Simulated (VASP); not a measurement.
# Ba (Pm-3m) in VASP: single point with LDA

Aim: the single point of Ba with LDA.

All numbers are computed with VASP 6.6.1; they aren't measurements. Logs are shortened: lines on timing, memory, paths and dates and some standing lists are left out, and cuts for length are marked.

## 1. The cell of the first run

It takes space group Pm-3m (No. 221, cubic). The conventional cell has a = 4.428 Å, b = 4.428 Å, c = 4.428 Å, α = 90.00°, β = 90.00°, γ = 90.00°. Within 5.8 Å of Ba (site symmetry m-3m) lie 6 Ba at 4.43 Å.

## 2. Single point, LDA

Input file INCAR:

```
SYSTEM = Ba
PREC = Accurate
ENCUT = 500
EDIFF = 1E-6
ISMEAR = -1
SIGMA = 0.1
LREAL = .False.
LASPH = .True.
NELM = 120
ALGO = Normal
ISIF = 2
LWAVE = .False.
LCHARG = .True.
LELF = .True.
LVHAR = .True.
NBANDS = 11
GGA_COMPAT = .False.
```

Input file KPOINTS:

```
regular mesh
0
Gamma
  5 5 5
  0 0 0
```

Input file POSCAR:

```
Ba
1.0
    4.4281130000      0.0000000000      0.0000000000
    0.0000000000      4.4281130000      0.0000000000
    0.0000000000      0.0000000000      4.4281130000
Ba
1
Direct
    0.5000000000      0.5000000000      0.5000000000
```

Potentials or basis: VASP PAW LDA potentials, release 64 (Ba_sv).

Started as:

```sh
cat potpaw_LDA.64/Ba_sv/POTCAR > POTCAR
mpirun -np 1 vasp_std > vasp.out
```

OUTCAR:

```text
SYSTEM = Ba
   PREC = Accurate
   ENCUT = 500
   EDIFF = 1E-6
   ISMEAR = -1
   LREAL = .False.
   LASPH = .True.
   NELM = 120
   ISIF = 2

 ion  position               nearest neighbor table
   1  0.500  0.500  0.500-

  LATTYP: Found a simple cubic cell.
 ALAT       =     4.4281130000

  Lattice vectors:

 A1 = (   4.4281130000,   0.0000000000,   0.0000000000)
 A2 = (   0.0000000000,   4.4281130000,   0.0000000000)
 A3 = (   0.0000000000,   0.0000000000,   4.4281130000)

Analysis of symmetry for initial positions (statically):
=====================================================================
 Subroutine PRICEL returns:
 Original cell was already a primitive cell.

 Routine SETGRP: Setting up the symmetry group for a
 simple cubic supercell.

 Subroutine GETGRP returns: Found 48 space group operations
 (whereof 48 operations were pure point group operations)
 out of a pool of 48 trial point group operations.

The static configuration has the point symmetry O_h .

Analysis of symmetry for dynamics (positions and initial velocities):
=====================================================================
 Subroutine PRICEL returns:
 Original cell was already a primitive cell.

 Routine SETGRP: Setting up the symmetry group for a
 simple cubic supercell.

 Subroutine GETGRP returns: Found 48 space group operations
 (whereof 48 operations were pure point group operations)
 out of a pool of 48 trial point group operations.

The dynamic configuration has the point symmetry O_h .

 Subroutine INISYM returns: Found 48 space group operations
 (whereof 48 operations are pure point group operations),
 and found     1 'primitive' translations

----------------------------------------------------------------------------------------

                                     Primitive cell

  volume of cell :      86.8273

  direct lattice vectors                    reciprocal lattice vectors
     4.428113000  0.000000000  0.000000000     0.225829829  0.000000000  0.000000000
     0.000000000  4.428113000  0.000000000     0.000000000  0.225829829  0.000000000
     0.000000000  0.000000000  4.428113000     0.000000000  0.000000000  0.225829829

  length of vectors
     4.428113000  4.428113000  4.428113000     0.225829829  0.225829829  0.225829829

  position of ions in fractional coordinates (direct lattice)
     0.500000000  0.500000000  0.500000000

  ion indices of the primitive-cell ions
   primitive index   ion index
                 1           1

----------------------------------------------------------------------------------------

 KPOINTS: regular mesh

Automatic generation of k-mesh.
 Grid dimensions read from file:
 generate k-points for:    5    5    5

 Generating k-lattice:

  Cartesian coordinates                     Fractional coordinates (reciprocal lattice)
     0.045165966  0.000000000  0.000000000     0.200000000  0.000000000  0.000000000
     0.000000000  0.045165966  0.000000000     0.000000000  0.200000000  0.000000000
     0.000000000  0.000000000  0.045165966     0.000000000  0.000000000  0.200000000

  Length of vectors
     0.045165966  0.045165966  0.045165966

  Shift w.r.t. Gamma in fractional coordinates (k-lattice)
     0.000000000  0.000000000  0.000000000

 Subroutine IBZKPT returns following result:
 ===========================================

 Found     10 irreducible k-points:

 Following reciprocal coordinates:
            Coordinates               Weight
  0.000000  0.000000  0.000000      1.000000
  0.200000  0.000000  0.000000      6.000000
  0.400000  0.000000  0.000000      6.000000
  0.200000  0.200000  0.000000     12.000000
  0.400000  0.200000  0.000000     24.000000
  0.400000  0.400000  0.000000     12.000000
  0.200000  0.200000  0.200000      8.000000
  0.400000  0.200000  0.200000     24.000000
  0.400000  0.400000  0.200000     24.000000
  0.400000  0.400000  0.400000      8.000000
   k-points           NKPTS =     10   k-points in BZ     NKDIM =     10   number of bands    NBANDS=     11
   number of dos      NEDOS =    301   number of ions     NIONS =      1
   total plane-waves  NPLWV =  32768
   dimension x,y,z NGX =    32 NGY =   32 NGZ =   32
   dimension x,y,z NGXF=    64 NGYF=   64 NGZF=   64
   ions per type =               1
   NGX,Y,Z   is equivalent  to a cutoff of  12.01, 12.01, 12.01 a.u.
   NGXF,Y,Z  is equivalent  to a cutoff of  24.03, 24.03, 24.03 a.u.
 SYSTEM =  Ba
   PREC   = accura    normal or accurate (medium, high low for compatibility)
   ISTART =      0    job   : 0-new  1-cont  2-samecut
   ICHARG =      2    charge: 1-file 2-atom 10-const
   ISPIN  =      1    spin polarized calculation?
   LNONCOLLINEAR =      F non collinear calculations
   LSORBIT =      F    spin-orbit coupling
   LASPH  =      T    aspherical Exc in radial PAW
   ENCUT  =  500.0 eV  36.75 Ry    6.06 a.u.   8.07  8.07  8.07*2*pi/ulx,y,z
   NELM   =    120;   NELMIN=  2; NELMDL= -5     # of ELM steps
   EDIFF  = 0.1E-05   stopping-criterion for ELM
   LREAL  =      F    real-space projection
   EDIFFG = 0.1E-04   stopping-criterion for IOM
   NSW    =      0    number of steps for IOM
   IBRION =     -1    ionic relax: 0-MD 1-quasi-New 2-CG
   NFREE  =      0    steps in history (QN), initial steepest desc. (CG)
   ISIF   =      2    stress and relaxation
   ISYM   =      2    0-nonsym 1-usesym 2-fastsym
   POTIM  = 0.5000    time-step for ionic-motion
   TEBEG  =    0.0;   TEEND  =   0.0 temperature during run
   PSTRESS=    0.0 pullay stress
   NELECT =      10.0000    total number of electrons
   NUPDOWN=      -1.0000    fix difference up-down
   EMIN   =  10.00;   EMAX   =-10.00  energy-range for DOS
   EFERMI =   0.00;   METHOD = LEGACY
   ISMEAR =    -1;   SIGMA  =   0.10  broadening in eV -4-tet -1-fermi 0-gaus
   EFERMI_NEDOS =   21; number of points for ismear=-14 and -15
   IALGO  =     38    algorithm
   IMIX   =      4    mixing-type and parameters
     AMIX     =   0.40;   BMIX     =  1.00
     AMIX_MAG =   1.60;   BMIX_MAG =  1.00
  volume/ion in A,a.u.               =      86.83       585.94
  Fermi-wavevector in a.u.,A,eV,Ry     =   0.796507  1.505180  8.631849  0.634423
  Thomas-Fermi vector in A             =   1.903043
   LORBIT       =      0    0 simple, 1 ext, 2 COOP (PROOUT), +10 PAW based schemes
   GGA     = CA    functional components
   LHFCALC =     F    Hartree Fock is set to
   AEXX    =    0.0000 exact exchange contribution
   IVDW    =     0    specifies the selected vdW correction
   LEPSILON=     F    determine dielectric tensor
   LRPA    =     F    only Hartree local field effects (RPA)
 non-spin polarized calculation
  energy-cutoff  :      500.00
  volume of cell :       86.83
 maximum number of plane-waves:      2230
   NGX = 17   NGY = 17   NGZ = 17

 number of electron      10.0000002 magnetization

 Free energy of the ion-electron system (eV)
  ---------------------------------------------------
  ext. energy  EPLUGINS =         0.00000000
  ---------------------------------------------------
  free energy    TOTEN  =        -1.69364350 eV

  energy without entropy =       -1.63189203  energy(sigma->0) =       -1.66276777

 E-fermi :   0.4679     XC(G=0):  -6.6093

 val. band max:        0.2405555897   @ k =   0.4000   0.4000   0.2000
 cond. band min:       0.5309038260   @ k =   0.4000   0.4000   0.4000
 fundamental gap:      0.2903482364
 Fermi energy:         0.4678991175

 k-point     1 :       0.0000    0.0000    0.0000
  band No.  band energies     occupation
      1     -29.0408      2.00000
      2     -14.0723      2.00000
      3     -14.0723      2.00000
      4     -14.0723      2.00000
      5      -1.9693      2.00000
      6       0.5673      0.54037
      7       0.5673      0.54037
      8       3.8864      0.00000
      9       3.8864      0.00000
     10       3.8864      0.00000
     11       6.3247      0.00000

 k-point     2 :       0.2000    0.0000    0.0000
  band No.  band energies     occupation
      1     -29.0357      2.00000
      2     -14.1641      2.00000
      3     -14.0646      2.00000
      4     -14.0646      2.00000
      5      -1.5732      2.00000
      6       0.6860      0.20301
      7       0.8509      0.04249
      8       3.2267      0.00000
      9       3.2267      0.00000
     10       3.9380      0.00000
     11       5.0589      0.00000

 k-point     3 :       0.4000    0.0000    0.0000
  band No.  band energies     occupation
      1     -29.0276      2.00000
      2     -14.3070      2.00000
      3     -14.0521      2.00000
      4     -14.0521      2.00000
      5      -0.7306      1.99999
      6       0.9042      0.02515
      7       0.9239      0.02071
      8       2.5508      0.00000
      9       2.5508      0.00000
     10       4.0252      0.00000
     11       4.7796      0.00000

 k-point     4 :       0.2000    0.2000    0.0000
  band No.  band energies     occupation
      1     -29.0307      2.00000
      2     -14.1580      2.00000
      3     -14.1525      2.00000
      4     -14.0570      2.00000
      5      -1.1815      2.00000
      6       0.8508      0.04253
      7       1.1173      0.00302
      8       2.4713      0.00000
      9       3.2072      0.00000
     10       3.4291      0.00000
     11       5.7952      0.00000

 k-point     5 :       0.4000    0.2000    0.0000
  band No.  band energies     occupation
      1     -29.0226      2.00000
      2     -14.2964      2.00000
      3     -14.1407      2.00000
      4     -14.0447      2.00000
      5      -0.3410      1.99939
      6       0.7163      0.15400
      7       1.3022      0.00048
      8       2.3696      0.00000
      9       2.6450      0.00000
     10       3.4644      0.00000
     11       4.9871      0.00000

 k-point     6 :       0.4000    0.4000    0.0000
  band No.  band energies     occupation
      1     -29.0146      2.00000
      2     -14.2800      2.00000
      3     -14.2780      2.00000
      4     -14.0326      2.00000
      5       0.0575      1.96753
      6       0.5501      0.61081
      7       2.3301      0.00000
      8       2.3539      0.00000
      9       2.7925      0.00000
     10       2.8474      0.00000
     11       4.9717      0.00000

 k-point     7 :       0.2000    0.2000    0.2000
  band No.  band energies     occupation
      1     -29.0258      2.00000
      2     -14.1517      2.00000
      3     -14.1439      2.00000
      4     -14.1439      2.00000
      5      -0.7992      1.99999
      6       1.2164      0.00112
      7       1.2164      0.00112
      8       2.4344      0.00000
      9       2.6730      0.00000
     10       2.6730      0.00000
     11       6.3401      0.00000

 k-point     8 :       0.4000    0.2000    0.2000
  band No.  band energies     occupation
      1     -29.0177      2.00000
      2     -14.2860      2.00000
      3     -14.1346      2.00000
      4     -14.1299      2.00000
      5       0.0114      1.97940
      6       0.9140      0.02285
      7       1.4555      0.00010
      8       1.8565      0.00000
      9       2.7846      0.00000
     10       3.0317      0.00000
     11       5.3775      0.00000

 k-point     9 :       0.4000    0.4000    0.2000
  band No.  band energies     occupation
      1     -29.0097      2.00000
      2     -14.2699      2.00000
      3     -14.2680      2.00000
      4     -14.1184      2.00000
      5       0.2406      1.81331
      6       1.0803      0.00437
      7       1.5256      0.00005
      8       1.8182      0.00000
      9       3.2380      0.00000
     10       3.2665      0.00000
     11       5.5114      0.00000

 k-point    10 :       0.4000    0.4000    0.4000
  band No.  band energies     occupation
      1     -29.0018      2.00000
      2     -14.2543      2.00000
      3     -14.2517      2.00000
      4     -14.2517      2.00000
      5       0.5309      0.69500
      6       0.8433      0.04576
      7       0.8433      0.04576
      8       3.4936      0.00000
      9       3.4936      0.00000
     10       3.5569      0.00000
     11       4.7956      0.00000

------------------------ aborting loop because EDIFF is reached ----------------------------------------

  FORCE on cell =-STRESS in cart. coord.  units (eV):
  Direction    XX          YY          ZZ          XY          YZ          ZX
  --------------------------------------------------------------------------------------
  -------------------------------------------------------------------------------------
  Total       -1.0119851     -1.0119851     -1.0119851     -0.0000000     -0.0000000      0.0000000
  in kB      -18.6736243    -18.6736243    -18.6736243     -0.0000000     -0.0000000      0.0000000
  external PRESSURE =     -18.6736243 kB  Pullay stress =       0.0000000 kB

 VOLUME and BASIS-vectors are now :
 -----------------------------------------------------------------------------
  energy-cutoff  :      500.00
  volume of cell :       86.83
      direct lattice vectors                 reciprocal lattice vectors
     4.428113000  0.000000000  0.000000000     0.225829829  0.000000000  0.000000000
     0.000000000  4.428113000  0.000000000     0.000000000  0.225829829  0.000000000
     0.000000000  0.000000000  4.428113000     0.000000000  0.000000000  0.225829829

 POSITION                                       TOTAL-FORCE (eV/Angst)
 -----------------------------------------------------------------------------------
      2.21406      2.21406      2.21406         0.000000      0.000000      0.000000
 -----------------------------------------------------------------------------------
    total drift:                                0.000000     -0.000000     -0.000000

  FREE ENERGIE OF THE ION-ELECTRON SYSTEM (eV)
  ---------------------------------------------------
  free  energy   TOTEN  =        -1.6936435010 eV

  energy  without entropy=       -1.6318920347  energy(sigma->0) =       -1.66276777
```

Run time: 6.9 s. Hardware: 1 thread of Intel Xeon Platinum 8488C (Sapphire Rapids), shared host; peak memory 0.15 GiB.

Results:

```yaml
Free_energy: -1.6936 eV
Pressure: -1.9 GPa
```

Levels at points of the mesh, in eV from the Fermi level:
| k point | band 2 | band 3 | band 4 | band 5 | band 6 | band 7 | band 8 | band 9 |
| --- | --- | --- | --- | --- | --- | --- | --- | --- |
| (0.00, 0.00, 0.00) | -14.54 | -14.54 | -14.54 | -2.44 | 0.10 | 0.10 | 3.42 | 3.42 |

Caveat: spin-orbit coupling is left out, which moves the levels of the heavy elements.
